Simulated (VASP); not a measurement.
A run of VASP 6.6.1 is set up as follows.

The input INCAR:

```
SYSTEM = F
ALGO = Normal ; EDIFF = 1E-6
ENCUT = 1350 ; GGA = PE
GGA_COMPAT = .FALSE. ; ISIF = 2
ISMEAR = 0 ; IVDW = 12
LASPH = .TRUE. ; LCHARG = .TRUE.
LELF = .TRUE. ; LREAL = .FALSE.
LVHAR = .TRUE. ; LWAVE = .FALSE.
NBANDS = 22 ; NELM = 120
PREC = Accurate ; SIGMA = 0.05
```

Contents of KPOINTS:

```
k-points
0
G
  8 8 4
  0 0 0
```

File POSCAR:

```
F
1.0
    2.8460543891     -1.8089375016      0.3003524708
    2.8460543891      1.8089375016      0.3003524708
   -0.8442686830      0.0000000000      6.8137167082
F
4
Direct
    0.9138648456      0.5855481450      0.0939279973
    0.4144518550      0.0861351544      0.4060720027
    0.0861351544      0.4144518550      0.9060720027
    0.5855481450      0.9138648456      0.5939279973
```

Potentials or basis: VASP PAW PBE potentials, release 64 (F_h).

Launch:

```console
$ cat potpaw_PBE.64/F_h/POTCAR > POTCAR
$ mpirun -np 1 vasp_std > vasp.out
```

(1) What does it give for the largest force?

(2) Estimate the pressure.

Answers

(1) 0.457 eV/Å.

(2) -1.6 GPa.

Time and hardware: the PBE+D3(BJ) single point behind this (4 atoms in its input) needed 11 min of wall time on one MPI rank of Intel Xeon Platinum 8259CL (Skylake/Cascade Lake). The host was shared with other jobs.
